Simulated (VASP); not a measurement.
Wanted: the native input for a VASP 6.6.1 run.

* Task: relaxation of shape and atoms at fixed volume
* Functional: PBEsol
* Potentials or basis: VASP PAW PBE potentials, release 64 (Pa, Mn_pv, Ge_d)
* Cutoff: 500 eV
* k mesh: 6 × 6 × 4
* Occupations: gaussian, width 0.05 eV
* Spin: collinear spin, ferrimagnetic start
* Starting moments: [-0.28, 2.26, 0.0] μB
* Dipole correction: no
* Further INCAR settings: ALGO = Normal; EDIFF = 1e-07; IBRION = 2; EDIFFG = -0.04; NSW = 60; ISIF = 4

The structure of PaMnGe lies in POSCAR:

```
PaMnGe
1.0
    4.0258991681      0.0000000000      0.0000000000
   -2.0129495840      3.4865309526      0.0000000000
    0.0000000000      0.0000000000      4.3357202948
Pa Mn Ge
1 1 1
Direct
    0.0000000000      0.0000000000      0.0000000000
    0.6666666667      0.3333333333      0.5000000000
    0.3333333333      0.6666666667      0.5000000000
```

The input as run:

INCAR

```
  ALGO = Normal
  EDIFF = 1E-7
  EDIFFG = -0.04
  ENCUT = 500
  GGA = PS
  GGA_COMPAT = F
  IBRION = 2
  ISIF = 4
  ISMEAR = 0
  ISPIN = 2
  LASPH = T
  LCHARG = F
  LMAXMIX = 6
  LORBIT = 11
  LREAL = F
  LWAVE = F
  MAGMOM = -0.28 2.26 0
  NELM = 200
  NELMIN = 4
  NSW = 60
  PREC = Accurate
  SIGMA = 0.05
```

KPOINTS

```
k-points
0
Gamma
  6 6 4
```

Potentials or basis: VASP PAW PBE potentials, release 64 (Pa, Mn_pv, Ge_d).

Run with:

```console
$ cat potpaw_PBE.64/Pa/POTCAR potpaw_PBE.64/Mn_pv/POTCAR potpaw_PBE.64/Ge_d/POTCAR > POTCAR
$ mpirun -np 1 vasp_std > vasp.out
```

It gave:

The energy gained by relaxing is 156.5 meV/atom. The ionic steps are 7 and the pressure after relaxing is -11.9 GPa. The net moment is 1.94 μB per cell and the site moments are Pa -0.61; Mn +2.60; Ge -0.03 μB. The valence electrons inside the program's atomic spheres are Pa 10.52; Mn 11.66; Ge 12.44.

Caveat: the k points lie up to 0.43 Å⁻¹ apart in the final cell; a cell axis changed by over 15 % at a fixed basis, so the end point is rough; the PAW data sets were made with another functional, which shifts forces and pressure a little.

Run time: 12 min on 1 thread of Intel Xeon 8259CL, on a shared host, peak memory 0.25 GiB.
